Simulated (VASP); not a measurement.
Runs of VASP 6.6.1 on Si2Ni (fluorite type). The structure is that of space group Fm-3m (No. 225), or close to it. The cells are those of the table. 

```csv
cell,gap on the mesh (eV),pressure (GPa)
"a = 3.689 Å, angles 60.0°, 3 atoms",none,24.9
"a = 3.771 Å, angles 60.0°, 3 atoms",none,10.4
"a = 3.283 Å, angles 60.0°, 3 atoms",none,204.7
"a = 3.450 Å, angles 60.0°, 3 atoms",none,(a)
```

Alike in all rows: task single point; level PBE; potentials or basis VASP PAW PBE potentials, release 64 (Ni, Si); no spin polarisation; k mesh 10 × 10 × 10; smearing fermi-dirac 0.05 eV.

Question: Fill in the values left out.

Answer: (a) 101.3.

Caveats: the cell stands under pressure.

A gap of «none» marks levels without a gap at the run's occupations.

Run times: 4 timed runs behind this (PBE single point; inputs of 3 atoms) took 23 to 37 s of wall time each, on one MPI rank of Intel Xeon (Emerald Rapids) or Intel Xeon 8481C. The hosts were shared, so the times are rough.
